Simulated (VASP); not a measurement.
# TaN (Fm-3m) in VASP: a series of runs

TaN is run at these levels: PBE+D3(BJ); tasks: relaxation of cell and atoms.

Program: VASP 6.6.1. These are calculated values, not measurements. Logs are shortened: lines on timing, memory, paths and dates and some standing lists are left out, and cuts for length are marked.

## (1) The cell of the first run

Symmetry: Fm-3m, No. 225, cubic system. The conventional cell has a = 4.423 Å, b = 4.423 Å, c = 4.423 Å, α = 90.00°, β = 90.00°, γ = 90.00°. Within 2.9 Å of Ta (site symmetry m-3m) lie 6 N at 2.21 Å. N (site symmetry m-3m) has 6 Ta at 2.21 Å within 2.9 Å.

## (2) Relaxation of cell and atoms, PBE+D3(BJ)

Input file INCAR:

```
SYSTEM = TaN
  PREC = Accurate
  ENCUT = 600
  EDIFF = 1E-7
  ISMEAR = 0
  SIGMA = 0.1
  LREAL = .FALSE.
  LASPH = .TRUE.
  NELM = 120
  ALGO = Normal
  ISIF = 3
  LWAVE = .FALSE.
  LCHARG = .FALSE.
  GGA = PE
  IVDW = 12
  IBRION = 2
  NSW = 100
  EDIFFG = -0.05
  GGA_COMPAT = .FALSE.
  NELMIN = 4
```

Input file KPOINTS:

```
Automatic mesh
0
G
  8 8 8
  0 0 0
```

Input file POSCAR:

```
TaN
1.0
    0.0000000000      2.2113230000      2.2113230000
    2.2113230000      0.0000000000      2.2113230000
    2.2113230000      2.2113230000      0.0000000000
Ta N
1 1
Direct
    0.5000000000      0.5000000000      0.5000000000
    0.0000000000      0.0000000000      0.0000000000
```

Potentials or basis: VASP PAW PBE potentials, release 64 (Ta_pv, N).

The run is started by

```console
$ cat potpaw_PBE.64/Ta_pv/POTCAR potpaw_PBE.64/N/POTCAR > POTCAR
$ mpirun -np 1 vasp_std > vasp.out
```

OUTCAR:

```text
SYSTEM = TaN
   PREC = Accurate
   ENCUT = 600
   EDIFF = 1E-7
   ISMEAR = 0
   LREAL = .FALSE.
   LASPH = .TRUE.
   NELM = 120
   ISIF = 3
   GGA = PE
   IVDW = 12
   IBRION = 2
   NSW = 100
   EDIFFG = -0.05
   NELMIN = 4
 IVDW          = 12

 ion  position               nearest neighbor table
   1  0.500  0.500  0.500-   2 2.21   2 2.21   2 2.21   2 2.21   2 2.21   2 2.21
   2  0.000  0.000  0.000-   1 2.21   1 2.21   1 2.21   1 2.21   1 2.21   1 2.21

  LATTYP: Found a face centered cubic cell.
 ALAT       =     4.4226460000

  Lattice vectors:

 A1 = (   0.0000000000,   2.2113230000,   2.2113230000)
 A2 = (   2.2113230000,   0.0000000000,   2.2113230000)
 A3 = (   2.2113230000,   2.2113230000,   0.0000000000)

Analysis of symmetry for initial positions (statically):
=====================================================================
 Subroutine PRICEL returns:
 Original cell was already a primitive cell.

 Routine SETGRP: Setting up the symmetry group for a
 face centered cubic supercell.

 Subroutine GETGRP returns: Found 48 space group operations
 (whereof 48 operations were pure point group operations)
 out of a pool of 48 trial point group operations.

The static configuration has the point symmetry O_h .

Analysis of symmetry for dynamics (positions and initial velocities):
=====================================================================
 Subroutine PRICEL returns:
 Original cell was already a primitive cell.

 Routine SETGRP: Setting up the symmetry group for a
 face centered cubic supercell.

 Subroutine GETGRP returns: Found 48 space group operations
 (whereof 48 operations were pure point group operations)
 out of a pool of 48 trial point group operations.

The dynamic configuration has the point symmetry O_h .

 Subroutine INISYM returns: Found 48 space group operations
 (whereof 48 operations are pure point group operations),
 and found     1 'primitive' translations

----------------------------------------------------------------------------------------

                                     Primitive cell

  volume of cell :      21.6265

  direct lattice vectors                    reciprocal lattice vectors
     0.000000000  2.211323000  2.211323000    -0.226108985  0.226108985  0.226108985
     2.211323000  0.000000000  2.211323000     0.226108985 -0.226108985  0.226108985
     2.211323000  2.211323000  0.000000000     0.226108985  0.226108985 -0.226108985

  length of vectors
     3.127282977  3.127282977  3.127282977     0.391632251  0.391632251  0.391632251

[... 79 lines left out ...]
   NELM   =    120;   NELMIN=  4; NELMDL= -5     # of ELM steps
   EDIFF  = 0.1E-06   stopping-criterion for ELM
   LREAL  =      F    real-space projection
   EDIFFG = -.5E-01   stopping-criterion for IOM
   NSW    =    100    number of steps for IOM
   IBRION =      2    ionic relax: 0-MD 1-quasi-New 2-CG
   NFREE  =      1    steps in history (QN), initial steepest desc. (CG)
   ISIF   =      3    stress and relaxation
   ISYM   =      2    0-nonsym 1-usesym 2-fastsym
   POTIM  = 0.5000    time-step for ionic-motion
   TEBEG  =    0.0;   TEEND  =   0.0 temperature during run
   PSTRESS=    0.0 pullay stress
   NELECT =      16.0000    total number of electrons
   NUPDOWN=      -1.0000    fix difference up-down
   EMIN   =  10.00;   EMAX   =-10.00  energy-range for DOS
   EFERMI =   0.00;   METHOD = LEGACY
   ISMEAR =     0;   SIGMA  =   0.10  broadening in eV -4-tet -1-fermi 0-gaus
   EFERMI_NEDOS =   21; number of points for ismear=-14 and -15
   IALGO  =     38    algorithm
   IMIX   =      4    mixing-type and parameters
     AMIX     =   0.40;   BMIX     =  1.00
     AMIX_MAG =   1.60;   BMIX_MAG =  1.00
  volume/ion in A,a.u.               =      10.81        72.97
  Fermi-wavevector in a.u.,A,eV,Ry     =   1.480651  2.798024 29.828417  2.192327
  Thomas-Fermi vector in A             =   2.594659
   LORBIT       =      0    0 simple, 1 ext, 2 COOP (PROOUT), +10 PAW based schemes
   GGA     = PE    functional components
   LHFCALC =     F    Hartree Fock is set to
   AEXX    =    0.0000 exact exchange contribution
   IVDW    =    12    specifies the selected vdW correction
   LEPSILON=     F    determine dielectric tensor
   LRPA    =     F    only Hartree local field effects (RPA)
 conjugate gradient relaxation of ions
 non-spin polarized calculation
 Gauss-broadening in eV      SIGMA  =   0.10
  energy-cutoff  :      600.00
  volume of cell :       21.63
 maximum number of plane-waves:       740
 NGX is ok and might be reduce to    28

--------------------------------------- Ionic step        1  -------------------------------------------

 number of electron      15.9999999 magnetization

 Free energy of the ion-electron system (eV)
  ---------------------------------------------------
  ext. energy  EPLUGINS =         0.00000000
  ---------------------------------------------------
  free energy    TOTEN  =       -21.80602297 eV

  energy without entropy =      -21.80260964  energy(sigma->0) =      -21.80431630

------------------------ aborting loop because EDIFF is reached ----------------------------------------

 Edisp (eV)   -0.92816

 E8    (eV) :    -0.4291
[... 31 lines left out ...]
--------------------------------------- Ionic step        2  -------------------------------------------

 number of electron      16.0000000 magnetization

 E-fermi :  10.2742     XC(G=0): -13.7606

 val. band max:       10.1941406966   @ k =  -0.2500   0.3750   0.1250
 cond. band min:      10.2996690619   @ k =   0.0000   0.0000   0.0000
 fundamental gap:      0.1055283653
 Fermi energy:        10.2741678913

 k-point     1 :       0.0000    0.0000    0.0000
  band No.  band energies     occupation
      1     -25.4369      2.00000
      2     -25.4369      2.00000
      3     -25.4369      2.00000
      4      -9.1285      2.00000
      5       6.2258      2.00000
      6       6.2258      2.00000
      7       6.2258      2.00000
      8       7.9469      2.00000
      9       7.9469      2.00000
     10       7.9469      2.00000
     11      10.2997      0.71837
     12      10.2997      0.71836
[... 384 lines left out ...]
--------------------------------------- Ionic step        3  -------------------------------------------

 number of electron      16.0000000 magnetization

 Free energy of the ion-electron system (eV)
  ---------------------------------------------------
  ext. energy  EPLUGINS =         0.00000000
  ---------------------------------------------------
  free energy    TOTEN  =       -21.79575984 eV

  energy without entropy =      -21.79252878  energy(sigma->0) =      -21.79414431

 E-fermi :   9.6679     XC(G=0): -13.4673

 val. band max:        9.5955319164   @ k =  -0.2500   0.3750   0.1250
 cond. band min:       9.6812142083   @ k =   0.0000   0.0000   0.0000
 fundamental gap:      0.0856822919
 Fermi energy:         9.6678670241

 k-point     1 :       0.0000    0.0000    0.0000
  band No.  band energies     occupation
      1     -26.1464      2.00000
      2     -26.1464      2.00000
      3     -26.1464      2.00000
      4      -9.2981      2.00000
      5       5.7708      2.00000
      6       5.7708      2.00000
      7       5.7708      2.00000
      8       7.4921      2.00000
      9       7.4921      2.00000
     10       7.4921      2.00000
     11       9.6812      0.85028
     12       9.6812      0.85027
[... 378 lines left out ...]
  FREE ENERGIE OF THE ION-ELECTRON SYSTEM (eV)
  ---------------------------------------------------
  free  energy   TOTEN  =       -22.7460653493 eV

  energy  without entropy=      -22.7428342882  energy(sigma->0) =      -22.74444982

 reached required accuracy - stopping structural energy minimisation
```

CONTCAR:

```text
TaN
   1.00000000000000
    -0.0000000000000000    2.1947665828578993    2.1947665828578993
     2.1947665828578993    0.0000000000000000    2.1947665828578993
     2.1947665828578993    2.1947665828578993    0.0000000000000000
  Ta              N
     1     1
Direct
     0.5000000000000000    0.5000000000000000    0.5000000000000000
     0.0000000000000000    0.0000000000000000    0.0000000000000000

  0.00000000E+00  0.00000000E+00  0.00000000E+00
  0.00000000E+00  0.00000000E+00  0.00000000E+00
```

It took 29 s on 1 thread of Intel Xeon 8481C, shared host; peak memory 0.18 GiB.

What came out:

* Free energy: -22.7461 eV
* Relaxed volume: 10.57 Å³/atom
* Relaxed cell: a = 3.104 Å, b = 3.104 Å, c = 3.104 Å, α = 60.00°, β = 60.00°, γ = 60.00°
* Space group after relaxing (to 0.1 Å): Fm-3m (No. 225)
* Energy gained by relaxing: 5.9 meV/atom
* Ionic steps: 3
* Pressure after relaxing: -0.1 GPa
* Band gap on the k mesh: zero (bands 8 and 9 overlap by 4.04 eV)
* Dispersion energy per atom: -0.475 eV

Step by step:
| step | energy change (eV) | largest force (eV/Å) | pressure (GPa) | volume (Å³) |
| --- | --- | --- | --- | --- |
| 1 | 0.0000 | 0.0000 | -7.57 | 21.63 |
| 2 | 0.0528 | 0.0000 | 20.34 | 20.07 |
| 3 | -0.0119 | 0.0000 | -0.14 | 21.14 |

Final structure:
```
Ta N
1.0
     0.00000    2.19477    2.19477
     2.19477    0.00000    2.19477
     2.19477    2.19477    0.00000
Ta N
1 1
Direct
  0.50000 0.50000 0.50000
  0.00000 0.00000 0.00000
```

Caveat: the highest band is partly filled, so the run has too few bands; spin-orbit coupling is left out, which moves the levels of the heavy elements.

## (3) Relaxation of cell and atoms, PBE+D3(BJ)

This run uses another cell than the first one, of 10.55 Å³/atom.

Changes to INCAR since step 2:

```diff
@@ -17,3 +17,3 @@
   NSW = 100
-  EDIFFG = -0.05
+  EDIFFG = -0.002
   GGA_COMPAT = .FALSE.
```

Input file KPOINTS:

```
Automatic mesh
0
G
  16 16 16
  0 0 0
```

Input file POSCAR:

```
TaN
1.0
    0.0000000000      2.1929062895      2.1929062895
    2.1929062895      0.0000000000      2.1929062895
    2.1929062895      2.1929062895      0.0000000000
Ta N
1 1
Direct
    0.5000000000      0.5000000000      0.5000000000
    0.0000000000      0.0000000000      0.0000000000
```

Potentials or basis: VASP PAW PBE potentials, release 64 (Ta_pv, N).

The run is started by

```console
$ cat potpaw_PBE.64/Ta_pv/POTCAR potpaw_PBE.64/N/POTCAR > POTCAR
$ mpirun -np 1 vasp_std > vasp.out
```

Run time: 66 s. Hardware: 1 thread of Intel Xeon 8481C, shared host; peak memory 0.21 GiB.

It converged, with:

| Item | Value |
| --- | --- |
| Free energy | -22.7684 eV |
| Relaxed volume | 10.56 Å³/atom |
| Relaxed cell | a = 3.103 Å, b = 3.103 Å, c = 3.103 Å, α = 60.00°, β = 60.00°, γ = 60.00° |
| Space group after relaxing (to 0.1 Å) | Fm-3m (No. 225) |
| Energy gained by relaxing | 0.0 meV/atom |
| Ionic steps | 3 |
| Pressure after relaxing | 0.0 GPa |
| Band gap on the k mesh | zero (bands 8 and 9 overlap by 4.05 eV) |
| Dispersion energy per atom | -0.476 eV |

Final structure:
```yaml
crystal:
  lattice:
    - [0.00000, 2.19418, 2.19418]
    - [2.19418, 0.00000, 2.19418]
    - [2.19418, 2.19418, 0.00000]
  atoms:
    - { symbol: Ta, position: [0.50000, 0.50000, 0.50000] }
    - { symbol: N, position: [0.00000, 0.00000, 0.00000] }
```

Levels at points of the mesh, in eV from the Fermi level:
| k point | band 4 | band 5 | band 6 | band 7 | band 8 | band 9 | band 10 | band 11 | band 12 |
| --- | --- | --- | --- | --- | --- | --- | --- | --- | --- |
| (0.00, 0.00, 0.00) | -18.91 | -3.84 | -3.84 | -3.84 | -2.12 | -2.12 | -2.12 | 0.07 | 0.07 |
| (0.50, 0.00, 0.00) | -15.85 | -10.42 | -7.62 | -7.62 | 1.93 | 1.93 | 2.02 | 3.85 | 7.61 |
| (0.50, 0.50, 0.00) | -17.66 | -6.65 | -5.50 | -4.65 | -4.65 | 2.15 | 3.59 | 3.59 | 4.61 |

Caveat: the highest band is partly filled, so the run has too few bands; spin-orbit coupling is left out, which moves the levels of the heavy elements.

The gap in the log of VASP goes by the Fermi energy; the results here count the filled bands.